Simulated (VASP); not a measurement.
# Ge in VASP: single point with PBE+D3(BJ)

Aim: the single point of Ge with PBE+D3(BJ).

Program: VASP 6.6.1. These are calculated values, not measurements. Logs are shortened: lines on timing, memory, paths and dates and some standing lists are left out, and cuts for length are marked.

### Step 1. The cell of the first run

The cell holds a slab with vacuum, 4 atoms: a = 4.028 Å, b = 4.028 Å, c = 19.647 Å, α = 90.00°, β = 90.00°, γ = 120.00°.

### Step 2. Single point, PBE+D3(BJ)

INCAR

```
PREC = Accurate ; ENCUT = 520
EDIFF = 1E-7 ; ISMEAR = 0
SIGMA = 0.1 ; LREAL = F
LASPH = T ; NELM = 80
ALGO = Normal ; ISIF = 2
LWAVE = F ; LCHARG = F
GGA = PE ; IVDW = 12
NBANDS = 36
```

KPOINTS

```
regular mesh
0
Gamma
  12 12 2
```

POSCAR

```
Ge
1.0
    4.0280908177      0.0000000000      0.0000000000
   -2.0140454089      3.4884289769      0.0000000000
    0.0000000000      0.0000000000     19.6468165405
Ge
4
Direct
    0.0000000000      0.0000000000      0.5673313836
    0.0000000000      0.0000000000      0.4326686164
    0.3333333333      0.6666666667      0.3939777645
    0.6666666667      0.3333333333      0.6060222355
```

Potentials or basis: VASP PAW PBE potentials, release 64 (Ge_d).

Started as:

```
> cat potpaw_PBE.64/Ge_d/POTCAR > POTCAR
> mpirun -np 1 vasp_std > vasp.out
```

OUTCAR:

```text
PREC = Accurate
   ENCUT = 520
   EDIFF = 1E-7
   ISMEAR = 0
   LREAL = F
   LASPH = T
   NELM = 80
   ISIF = 2
   GGA = PE
   IVDW = 12
 IVDW          = 12

 ion  position               nearest neighbor table
   1  0.000  0.000  0.567-   4 2.45   4 2.45   4 2.45   2 2.65
   2  0.000  0.000  0.433-   3 2.45   3 2.45   3 2.45   1 2.65
   3  0.333  0.667  0.394-   2 2.45   2 2.45   2 2.45
   4  0.667  0.333  0.606-   1 2.45   1 2.45   1 2.45

  LATTYP: Found a hexagonal cell.
 ALAT       =     4.0280908177
 C/A-ratio  =     4.8774512367

  Lattice vectors:

 A1 = (   4.0280908177,   0.0000000000,   0.0000000000)
 A2 = (  -2.0140454089,   3.4884289769,   0.0000000000)
 A3 = (   0.0000000000,   0.0000000000,  19.6468165405)

Analysis of symmetry for initial positions (statically):
=====================================================================
 Subroutine PRICEL returns:
 Original cell was already a primitive cell.

 Routine SETGRP: Setting up the symmetry group for a
 hexagonal supercell.

 Subroutine GETGRP returns: Found 12 space group operations
 (whereof 12 operations were pure point group operations)
 out of a pool of 24 trial point group operations.

The static configuration has the point symmetry D_3d.

Analysis of symmetry for dynamics (positions and initial velocities):
=====================================================================
 Subroutine PRICEL returns:
 Original cell was already a primitive cell.

 Routine SETGRP: Setting up the symmetry group for a
 hexagonal supercell.

 Subroutine GETGRP returns: Found 12 space group operations
 (whereof 12 operations were pure point group operations)
 out of a pool of 24 trial point group operations.

The dynamic configuration has the point symmetry D_3d.

 Subroutine INISYM returns: Found 12 space group operations
 (whereof 12 operations are pure point group operations),
 and found     1 'primitive' translations

----------------------------------------------------------------------------------------

                                     Primitive cell

  volume of cell :     276.0713

  direct lattice vectors                    reciprocal lattice vectors
     4.028090818  0.000000000  0.000000000     0.248256568  0.143330996  0.000000000
    -2.014045409  3.488428977  0.000000000     0.000000000  0.286661992  0.000000000
     0.000000000  0.000000000 19.646816541     0.000000000  0.000000000  0.050898831

  length of vectors
     4.028090818  4.028090818 19.646816541     0.286661992  0.286661992  0.050898831

  position of ions in fractional coordinates (direct lattice)
     0.000000000  0.000000000  0.567331384
     0.000000000  0.000000000  0.432668616
     0.333333333  0.666666667  0.393977765
     0.666666667  0.333333333  0.606022235

  ion indices of the primitive-cell ions
   primitive index   ion index
                 1           1
                 2           2
                 3           3
                 4           4

----------------------------------------------------------------------------------------

 KPOINTS: regular mesh

Automatic generation of k-mesh.
 Grid dimensions read from file:
 generate k-points for:   12   12    2

 Generating k-lattice:

  Cartesian coordinates                     Fractional coordinates (reciprocal lattice)
     0.020688047  0.011944250  0.000000000     0.083333333 -0.000000000  0.000000000
     0.000000000  0.023888499  0.000000000     0.000000000  0.083333333  0.000000000
     0.000000000  0.000000000  0.025449416     0.000000000  0.000000000  0.500000000

  Length of vectors
     0.023888499  0.023888499  0.025449416

  Shift w.r.t. Gamma in fractional coordinates (k-lattice)
     0.000000000  0.000000000  0.000000000

 Subroutine IBZKPT returns following result:
 ===========================================

 Found     38 irreducible k-points:

 Following reciprocal coordinates:
            Coordinates               Weight
  0.000000  0.000000  0.000000      1.000000
  0.083333  0.000000  0.000000      6.000000
  0.166667  0.000000  0.000000      6.000000
  0.250000  0.000000  0.000000      6.000000
  0.333333  0.000000  0.000000      6.000000
  0.416667  0.000000  0.000000      6.000000
[... 16 lines left out ...]
  0.250000  0.000000  0.500000      6.000000
  0.333333  0.000000  0.500000      6.000000
 [... further k-points ...]
   k-points           NKPTS =     38   k-points in BZ     NKDIM =     38   number of bands    NBANDS=     36
   number of dos      NEDOS =    301   number of ions     NIONS =      4
   total plane-waves  NPLWV = 135000
   dimension x,y,z NGX =    30 NGY =   30 NGZ =  150
   dimension x,y,z NGXF=    60 NGYF=   60 NGZF=  300
   ions per type =               4
   NGX,Y,Z   is equivalent  to a cutoff of  12.38, 12.38, 12.69 a.u.
   NGXF,Y,Z  is equivalent  to a cutoff of  24.76, 24.76, 25.39 a.u.
 SYSTEM =  unknown system
   PREC   = accura    normal or accurate (medium, high low for compatibility)
   ISTART =      0    job   : 0-new  1-cont  2-samecut
   ICHARG =      2    charge: 1-file 2-atom 10-const
   ISPIN  =      1    spin polarized calculation?
   LNONCOLLINEAR =      F non collinear calculations
   LSORBIT =      F    spin-orbit coupling
   LASPH  =      T    aspherical Exc in radial PAW
   ENCUT  =  520.0 eV  38.22 Ry    6.18 a.u.   7.49  7.49 36.53*2*pi/ulx,y,z
   NELM   =     80;   NELMIN=  2; NELMDL= -5     # of ELM steps
   EDIFF  = 0.1E-06   stopping-criterion for ELM
   LREAL  =      F    real-space projection
   EDIFFG = 0.1E-05   stopping-criterion for IOM
   NSW    =      0    number of steps for IOM
   IBRION =     -1    ionic relax: 0-MD 1-quasi-New 2-CG
   NFREE  =      0    steps in history (QN), initial steepest desc. (CG)
   ISIF   =      2    stress and relaxation
   ISYM   =      2    0-nonsym 1-usesym 2-fastsym
   POTIM  = 0.5000    time-step for ionic-motion
   TEBEG  =    0.0;   TEEND  =   0.0 temperature during run
   PSTRESS=    0.0 pullay stress
   NELECT =      56.0000    total number of electrons
   NUPDOWN=      -1.0000    fix difference up-down
   EMIN   =  10.00;   EMAX   =-10.00  energy-range for DOS
   EFERMI =   0.00;   METHOD = LEGACY
   ISMEAR =     0;   SIGMA  =   0.10  broadening in eV -4-tet -1-fermi 0-gaus
   EFERMI_NEDOS =   21; number of points for ismear=-14 and -15
   IALGO  =     38    algorithm
   IMIX   =      4    mixing-type and parameters
     AMIX     =   0.40;   BMIX     =  1.00
     AMIX_MAG =   1.60;   BMIX_MAG =  1.00
  volume/ion in A,a.u.               =      69.02       465.76
  Fermi-wavevector in a.u.,A,eV,Ry     =   0.961901  1.817729 12.588840  0.925254
  Thomas-Fermi vector in A             =   2.091313
   LORBIT       =      0    0 simple, 1 ext, 2 COOP (PROOUT), +10 PAW based schemes
   GGA     = PE    functional components
   LHFCALC =     F    Hartree Fock is set to
   AEXX    =    0.0000 exact exchange contribution
   IVDW    =    12    specifies the selected vdW correction
   LEPSILON=     F    determine dielectric tensor
   LRPA    =     F    only Hartree local field effects (RPA)
 non-spin polarized calculation
 Gauss-broadening in eV      SIGMA  =   0.10
  energy-cutoff  :      520.00
  volume of cell :      276.07
 maximum number of plane-waves:      7476
 NGX is ok and might be reduce to    30
   NGX = 15   NGY = 15   NGZ = 73

 number of electron      56.0000022 magnetization

 Free energy of the ion-electron system (eV)
  ---------------------------------------------------
  ext. energy  EPLUGINS =         0.00000000
  ---------------------------------------------------
  free energy    TOTEN  =       -16.58375326 eV

  energy without entropy =      -16.57998871  energy(sigma->0) =      -16.58187098

 E-fermi :  -1.5784     XC(G=0):  -4.0399

 val. band max:       -1.6229494483   @ k =   0.0000   0.0000   0.5000
 cond. band min:      -1.4387127859   @ k =   0.2500   0.2500   0.0000
 fundamental gap:      0.1842366624
 Fermi energy:        -1.5784106402

 k-point     1 :       0.0000    0.0000    0.0000
  band No.  band energies     occupation
      1     -26.0107      2.00000
      2     -26.0021      2.00000
      3     -26.0021      2.00000
      4     -25.9861      2.00000
      5     -25.9861      2.00000
      6     -25.9420      2.00000
[... 28 lines left out ...]
     35       2.5474      0.00000
     36       2.6656      0.00000

 k-point     2 :       0.0833    0.0000    0.0000
  band No.  band energies     occupation
      1     -26.0168      2.00000
      2     -26.0032      2.00000
      3     -25.9994      2.00000
      4     -25.9878      2.00000
      5     -25.9873      2.00000
      6     -25.9400      2.00000
[... 28 lines left out ...]
     35       2.7514      0.00000
     36       2.8991      0.00000

 k-point     3 :       0.1667    0.0000    0.0000
  band No.  band energies     occupation
      1     -26.0261      2.00000
      2     -26.0057      2.00000
      3     -25.9985      2.00000
      4     -25.9916      2.00000
      5     -25.9887      2.00000
      6     -25.9350      2.00000
[... 28 lines left out ...]
     35       2.9945      0.00000
     36       3.2328      0.00000

 k-point     4 :       0.2500    0.0000    0.0000
  band No.  band energies     occupation
      1     -26.0340      2.00000
      2     -26.0077      2.00000
      3     -25.9981      2.00000
      4     -25.9955      2.00000
      5     -25.9894      2.00000
      6     -25.9316      2.00000
[... 28 lines left out ...]
     35       3.5627      0.00000
     36       3.9481      0.00000

 k-point     5 :       0.3333    0.0000    0.0000
  band No.  band energies     occupation
      1     -26.0392      2.00000
      2     -26.0086      2.00000
      3     -25.9983      2.00000
      4     -25.9971      2.00000
      5     -25.9877      2.00000
      6     -25.9378      2.00000
[... 655 lines left out ...]
 k-point    22 :       0.1667    0.0000    0.5000
  band No.  band energies     occupation
      1     -26.0261      2.00000
      2     -26.0057      2.00000
      3     -25.9985      2.00000
      4     -25.9916      2.00000
      5     -25.9887      2.00000
      6     -25.9350      2.00000
[... 28 lines left out ...]
     35       2.9250      0.00000
     36       3.4683      0.00000

 k-point    23 :       0.2500    0.0000    0.5000
  band No.  band energies     occupation
      1     -26.0340      2.00000
      2     -26.0077      2.00000
      3     -25.9981      2.00000
      4     -25.9955      2.00000
      5     -25.9894      2.00000
      6     -25.9316      2.00000
[... 28 lines left out ...]
     35       3.5627      0.00000
     36       4.1640      0.00000

 k-point    24 :       0.3333    0.0000    0.5000
  band No.  band energies     occupation
      1     -26.0392      2.00000
      2     -26.0086      2.00000
      3     -25.9983      2.00000
      4     -25.9971      2.00000
      5     -25.9877      2.00000
      6     -25.9378      2.00000
[... 28 lines left out ...]
     35       3.9510      0.00000
     36       4.8405      0.00000

 [... further k-points ...]

------------------------ aborting loop because EDIFF is reached ----------------------------------------

 Edisp (eV)   -0.86093

 E8    (eV) :    -0.4031

  FORCE on cell =-STRESS in cart. coord.  units (eV):
  Direction    XX          YY          ZZ          XY          YZ          ZX
  --------------------------------------------------------------------------------------
  -------------------------------------------------------------------------------------
  Total      -0.02807    -0.02807    -0.02455     0.00000    -0.00000     0.00000
  in kB      -0.16290    -0.16290    -0.14250     0.00000    -0.00000     0.00000
  external pressure =       -0.16 kB  Pullay stress =        0.00 kB

 VOLUME and BASIS-vectors are now :
 -----------------------------------------------------------------------------
  energy-cutoff  :      520.00
  volume of cell :      276.07
      direct lattice vectors                 reciprocal lattice vectors
     4.028090818  0.000000000  0.000000000     0.248256568  0.143330996  0.000000000
    -2.014045409  3.488428977  0.000000000     0.000000000  0.286661992  0.000000000
     0.000000000  0.000000000 19.646816541     0.000000000  0.000000000  0.050898831

 POSITION                                       TOTAL-FORCE (eV/Angst)
 -----------------------------------------------------------------------------------
      0.00000      0.00000     11.14626         0.000000      0.000000     -0.000980
      0.00000      0.00000      8.50056         0.000000     -0.000000      0.000980
     -0.00000      2.32562      7.74041        -0.000000      0.000000     -0.004740
      2.01405      1.16281     11.90641         0.000000     -0.000000      0.004740
 -----------------------------------------------------------------------------------
    total drift:                                0.000000      0.000000     -0.000000

  FREE ENERGIE OF THE ION-ELECTRON SYSTEM (eV)
  ---------------------------------------------------
  free  energy   TOTEN  =       -17.4446860807 eV

  energy  without entropy=      -17.4409215321  energy(sigma->0) =      -17.44280381
```

It took 19 min on 1 thread of Intel Xeon 8259CL, shared host; peak memory 0.52 GiB.

What came out:

```yaml
Free_energy: -17.4447 eV
Largest_force: 0.005 eV/Å
Band_gap_on_the_k_mesh: zero (bands 28 and 29 overlap by 0.03 eV)
Dispersion_energy_per_atom: -0.215 eV
```

Forces on the atoms (eV/Å):
```
Ge   0.000  0.000 -0.001
Ge   0.000  0.000  0.001
Ge   0.000  0.000 -0.005
Ge   0.000  0.000  0.005
```

Caveat: there is no dipole correction, which matters where the two faces differ.

The gap in the log of VASP goes by the Fermi energy; the results here count the filled bands.